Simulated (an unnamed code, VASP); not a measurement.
Hf3H4: VASP beside the unnamed code

```xyz
7
Lattice="-1.6600 2.3500 4.9750 1.6600 -2.3500 4.9750 1.6600 2.3500 -4.9750" Properties=species:S:1:pos:R:3 pbc="T T T"
Hf    0.0000    0.0000    6.6337
Hf    0.0000    0.0000    3.3163
Hf    0.0000    0.0000    0.0000
H     1.6600   -1.1750    3.3163
H     1.6600    1.1750    3.3163
H     0.0000    1.1750    1.6587
H     0.0000    3.5250    1.6587
```

Alike in both runs: task relaxation of cell and atoms; functional PBE; k mesh 6 × 6 × 6; occupations gaussian, width 0.2 eV; no spin polarisation.

```csv
,VASP,unnamed code
version,VASP 6.6.1,unnamed code
potentials or method,"VASP PAW PBE potentials, release 64 (Hf_pv, H)","scalar-relativistic, plane waves, PAW"
plane-wave cutoff (eV),600,420
valence electrons in the cell,34,82
```

VASP gave:

- gap on the k mesh at the Fermi level, each at its own relaxed structure (eV): none
- relaxed volume (Å³/atom): 10.98
- relaxed length of the cell vector where the two differ most in proportion (Å): 5.742

Task: What did the unnamed code give for the same quantities?

Result: gap on the k mesh at the Fermi level, each at its own relaxed structure (eV): none; relaxed volume (Å³/atom): 11.03; relaxed length of the cell vector where the two differ most in proportion (Å): 5.768.

A gap of «none» marks a metal or a gap that the smearing closes. VASP's potentials hold 34 valence electrons a cell and the unnamed code's 82, so a difference there can come from the potentials and not from the codes.

The k mesh is coarse, so the values compare programs but aren't converged. Spin-orbit coupling is off throughout.

How long it took:

- unnamed code: 70 s of wall time on 1 thread of an Arm Neoverse V1, started by `dft run input.yaml --threads 1 --pin off --max-ram 2560MiB --backend cpu --events-out ev --progress --plain --runs-dir out`.

Each run was timed once on a shared host, so it is rough. The unnamed code's time covers its whole relaxation, of 5 steps. The unnamed code was a development build. These times show the scale of the cost.
